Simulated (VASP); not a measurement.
# HfN in VASP: single point with r2SCAN

Aim: the single point of HfN with r2SCAN.

Everything below comes from runs of VASP 6.6.1. Logs are shortened: lines on timing, memory, paths and dates and some standing lists are left out, and cuts for length are marked.

## 1. The cell of the first run

The cell holds a slab with vacuum, 8 atoms: a = 3.193 Å, b = 3.193 Å, c = 25.277 Å, α = 90.00°, β = 90.00°, γ = 120.00°.

## 2. Single point, r2SCAN

File POSCAR:

```
HfN
1.0
    3.1933492915      0.0000000000      0.0000000000
   -1.5966746458      2.7655216096      0.0000000000
    0.0000000000      0.0000000000     25.2766867444
N Hf
4 4
Direct
    0.3333333333      0.6666666667      0.2967161035
    0.0000000000      0.0000000000      0.3983314070
    0.0000000000      0.0000000000      0.6016685930
    0.6666666667      0.3333333333      0.7032838965
    0.6666666667      0.3333333333      0.3475237552
    0.3333333333      0.6666666667      0.4502699975
    0.6666666667      0.3333333333      0.5497300025
    0.3333333333      0.6666666667      0.6524762448
```

File INCAR.step1:

```
PREC = Accurate
ENCUT = 580
ISMEAR = 0
SIGMA = 0.1
LREAL = F
LASPH = T
NELM = 120
LDIPOL = T
IDIPOL = 3
DIPOL = 0.5 0.5 0.500
NBANDS = 40
GGA = PE
ALGO = Normal
EDIFF = 1E-5
LWAVE = T
LCHARG = F
GGA_COMPAT = F
NELMDL = -8
```

File INCAR.step2:

```
PREC = Accurate
ENCUT = 580
EDIFF = 1E-6
ISMEAR = 0
SIGMA = 0.1
LREAL = F
LASPH = T
NELM = 120
ALGO = Normal
ISIF = 2
LWAVE = F
LCHARG = T
LDIPOL = T
IDIPOL = 3
DIPOL = 0.5 0.5 0.500
METAGGA = R2SCAN
LMIXTAU = T
LELF = T
LVHAR = T
LVACPOTAV = T
NBANDS = 40
ISTART = 1
GGA_COMPAT = F
```

File KPOINTS:

```
regular mesh
0
Gamma
  12 12 1
```

Potentials or basis: VASP PAW PBE potentials, release 64 (N, Hf_pv).

On the command line:

```sh
cat potpaw_PBE.64/N/POTCAR potpaw_PBE.64/Hf_pv/POTCAR > POTCAR
cp INCAR.step1 INCAR
mpirun -np 1 vasp_std > vasp.out
cp INCAR.step2 INCAR
mpirun -np 1 vasp_std > vasp.out
```

OUTCAR:

```text
PREC = Accurate
   ENCUT = 580
   EDIFF = 1E-6
   ISMEAR = 0
   LREAL = F
   LASPH = T
   NELM = 120
   ISIF = 2
   METAGGA = R2SCAN
   ISTART = 1

 ion  position               nearest neighbor table
   1  0.333  0.667  0.297-   5 2.25   5 2.25   5 2.25
   2  0.000  0.000  0.398-   5 2.25   5 2.25   5 2.25   6 2.26   6 2.26   6 2.26
   3  0.000  0.000  0.602-   8 2.25   8 2.25   8 2.25   7 2.26   7 2.26   7 2.26
   4  0.667  0.333  0.703-   8 2.25   8 2.25   8 2.25
   5  0.667  0.333  0.348-   1 2.25   1 2.25   1 2.25   2 2.25   2 2.25   2 2.25   6 3.18   6 3.18
                             6 3.18
   6  0.333  0.667  0.450-   2 2.26   2 2.26   2 2.26   7 3.12   7 3.12   7 3.12   5 3.18   5 3.18
                             5 3.18
   7  0.667  0.333  0.550-   3 2.26   3 2.26   3 2.26   6 3.12   6 3.12   6 3.12   8 3.18   8 3.18
                             8 3.18
   8  0.333  0.667  0.652-   4 2.25   4 2.25   4 2.25   3 2.25   3 2.25   3 2.25   7 3.18   7 3.18
                             7 3.18

  LATTYP: Found a hexagonal cell.
 ALAT       =     3.1933492915
 C/A-ratio  =     7.9154155832

  Lattice vectors:

 A1 = (   3.1933492915,   0.0000000000,   0.0000000000)
 A2 = (  -1.5966746458,   2.7655216096,   0.0000000000)
 A3 = (   0.0000000000,   0.0000000000,  25.2766867444)

Analysis of symmetry for initial positions (statically):
=====================================================================
 Subroutine PRICEL returns:
 Original cell was already a primitive cell.

 Routine SETGRP: Setting up the symmetry group for a
 hexagonal supercell.

 Subroutine GETGRP returns: Found 12 space group operations
 (whereof 12 operations were pure point group operations)
 out of a pool of 24 trial point group operations.

The static configuration has the point symmetry D_3d.

Analysis of symmetry for dynamics (positions and initial velocities):
=====================================================================
 Subroutine PRICEL returns:
 Original cell was already a primitive cell.

 Routine SETGRP: Setting up the symmetry group for a
 hexagonal supercell.

 Subroutine GETGRP returns: Found 12 space group operations
 (whereof 12 operations were pure point group operations)
 out of a pool of 24 trial point group operations.

The dynamic configuration has the point symmetry D_3d.

 Subroutine INISYM returns: Found 12 space group operations
 (whereof 12 operations are pure point group operations),
 and found     1 'primitive' translations
[... 109 lines left out ...]
   POTIM  = 0.5000    time-step for ionic-motion
   TEBEG  =    0.0;   TEEND  =   0.0 temperature during run
   PSTRESS=    0.0 pullay stress
   NELECT =      60.0000    total number of electrons
   NUPDOWN=      -1.0000    fix difference up-down
   EMIN   =  10.00;   EMAX   =-10.00  energy-range for DOS
   EFERMI =   0.00;   METHOD = LEGACY
   ISMEAR =     0;   SIGMA  =   0.10  broadening in eV -4-tet -1-fermi 0-gaus
   EFERMI_NEDOS =   21; number of points for ismear=-14 and -15
   IALGO  =     38    algorithm
   IMIX   =      4    mixing-type and parameters
     AMIX     =   0.40;   BMIX     =  1.00
     AMIX_MAG =   1.60;   BMIX_MAG =  1.00
  volume/ion in A,a.u.               =      27.90       188.30
  Fermi-wavevector in a.u.,A,eV,Ry     =   1.056519  1.996532 15.187268  1.116233
  Thomas-Fermi vector in A             =   2.191758
   LORBIT       =      0    0 simple, 1 ext, 2 COOP (PROOUT), +10 PAW based schemes
   METAGGA = R2SCAN    functional components
   LHFCALC =     F    Hartree Fock is set to
   AEXX    =    0.0000 exact exchange contribution
   IVDW    =     0    specifies the selected vdW correction
   LEPSILON=     F    determine dielectric tensor
   LRPA    =     F    only Hartree local field effects (RPA)
 non-spin polarized calculation
 Gauss-broadening in eV      SIGMA  =   0.10
  energy-cutoff  :      580.00
  volume of cell :      223.23
 maximum number of plane-waves:      7143
 NGX is ok and might be reduce to    28
   NGX = 13   NGY = 13   NGZ = 99

 number of electron      60.0000000 magnetization

 dipolmoment           0.000000      0.000000     -0.000000 electrons x Angstroem

 Free energy of the ion-electron system (eV)
  ---------------------------------------------------
  ext. energy  EPLUGINS =         0.00000000
  ---------------------------------------------------
  free energy    TOTEN  =      -225.08184318 eV

  energy without entropy =     -225.04534654  energy(sigma->0) =     -225.06359486

 E-fermi :  -2.1317     XC(G=0):  -6.4156

 val. band max:       -2.1682418273   @ k =   0.0833   0.0000   0.0000
 cond. band min:      -2.1200151138   @ k =   0.2500   0.1667   0.0000
 fundamental gap:      0.0482267135
 Fermi energy:        -2.1317178129

 k-point     1 :       0.0000    0.0000    0.0000
  band No.  band energies     occupation
      1     -33.9587      2.00000
      2     -33.5892      2.00000
      3     -33.2738      2.00000
      4     -33.2738      2.00000
      5     -33.2073      2.00000
      6     -33.2073      2.00000
[... 806 lines left out ...]
     39       3.6198      0.00000
     40       3.6368      0.00000

------------------------ aborting loop because EDIFF is reached ----------------------------------------

  FORCE on cell =-STRESS in cart. coord.  units (eV):
  Direction    XX          YY          ZZ          XY          YZ          ZX
  --------------------------------------------------------------------------------------
  -------------------------------------------------------------------------------------
  Total        0.1164617      0.1164617     -7.2062143     -0.0000000      0.0000000     -0.0000000
  in kB        0.8358919      0.8358919    -51.7218596     -0.0000000      0.0000000     -0.0000000
  external PRESSURE =     -16.6833586 kB  Pullay stress =       0.0000000 kB

 VOLUME and BASIS-vectors are now :
 -----------------------------------------------------------------------------
  energy-cutoff  :      580.00
  volume of cell :      223.23
      direct lattice vectors                 reciprocal lattice vectors
     3.193349292  0.000000000  0.000000000     0.313150836  0.180797719  0.000000000
    -1.596674646  2.765521610  0.000000000     0.000000000  0.361595439  0.000000000
     0.000000000  0.000000000 25.276686744     0.000000000  0.000000000  0.039562147

 POSITION                                       TOTAL-FORCE (eV/Angst)
 -----------------------------------------------------------------------------------
     -0.00000      1.84368      7.50000         0.000000     -0.000000      5.191167
      0.00000      0.00000     10.06850        -0.000000     -0.000000      1.636728
      0.00000      0.00000     15.20819         0.000000      0.000000     -1.636728
      1.59667      0.92184     17.77669        -0.000000      0.000000     -5.191167
      1.59667      0.92184      8.78425         0.000000      0.000000     -7.057398
     -0.00000      1.84368     11.38133        -0.000000      0.000000     -0.082326
      1.59667      0.92184     13.89535         0.000000     -0.000000      0.082326
     -0.00000      1.84368     16.49244         0.000000     -0.000000      7.057398
 -----------------------------------------------------------------------------------
    total drift:                                0.000000      0.000000      0.000000

  FREE ENERGIE OF THE ION-ELECTRON SYSTEM (eV)
  ---------------------------------------------------
  free  energy   TOTEN  =      -225.0818431770 eV

  energy  without entropy=     -225.0453465405  energy(sigma->0) =     -225.06359486

 vacuum level on the upper side and lower side of the slab         6.338         6.338
```

OUTCAR.step1:

```text
PREC = Accurate
   ENCUT = 580
   ISMEAR = 0
   LREAL = F
   LASPH = T
   NELM = 120
   GGA = PE
[... 1063 lines left out ...]
      1.59667      0.92184     13.89535        -0.000000     -0.000000      0.042232
     -0.00000      1.84368     16.49244         0.000000     -0.000000      6.459628
 -----------------------------------------------------------------------------------
    total drift:                                0.000000      0.000000      0.000000

  FREE ENERGIE OF THE ION-ELECTRON SYSTEM (eV)
  ---------------------------------------------------
  free  energy   TOTEN  =       -79.6677876273 eV

  energy  without entropy=      -79.6273579023  energy(sigma->0) =      -79.64757276

 vacuum level on the upper side and lower side of the slab         5.724         5.724
```

OSZICAR.step1:

```text
N       E                     dE             d eps       ncg     rms          rms(c)
DAV:   1     0.385975251474E+03    0.38598E+03   -0.33959E+04  1752   0.145E+03
DAV:   2    -0.538631339816E+02   -0.43984E+03   -0.42499E+03  1864   0.367E+02
[... 33 lines left out ...]
DAV:  36    -0.796680386123E+02   -0.14047E-04   -0.10193E-03  2000   0.126E-01    0.658E-01
DAV:  37    -0.796681287198E+02   -0.90108E-04   -0.14542E-04  1896   0.508E-02    0.443E-01
DAV:  38    -0.796682685327E+02   -0.13981E-03   -0.28125E-04  1856   0.588E-02    0.302E-01
DAV:  39    -0.796679680845E+02    0.30045E-03   -0.45682E-04  1736   0.562E-02    0.189E-01
DAV:  40    -0.796677780430E+02    0.19004E-03   -0.49452E-04  1824   0.485E-02    0.827E-02
DAV:  41    -0.796677876273E+02   -0.95843E-05   -0.16107E-05  1368   0.192E-02
   1 F= -.79667788E+02 E0= -.79647573E+02  d E =-.404297E-01
```

It took 55 min on 1 thread of Oxide Virtual Turin-like, shared host; peak memory 0.49 GiB.

What came out:

```
Free energy            : -225.0818 eV
Largest force          : 7.057 eV/Å
Band gap on the k mesh : zero (bands 30 and 31 overlap by 1.27 eV)
```

Forces in eV/Å, atoms in the order of the input:
```
N    0.000  0.000  5.191
N    0.000  0.000  1.637
N    0.000  0.000 -1.637
N    0.000  0.000 -5.191
Hf   0.000  0.000 -7.057
Hf   0.000  0.000 -0.082
Hf   0.000  0.000  0.082
Hf   0.000  0.000  7.057
```

Caveat: the PAW data sets were made with another functional, which shifts forces and pressure a little; spin-orbit coupling is left out, which moves the levels of the heavy elements.

The gap in the log of VASP goes by the Fermi energy; the results here count the filled bands.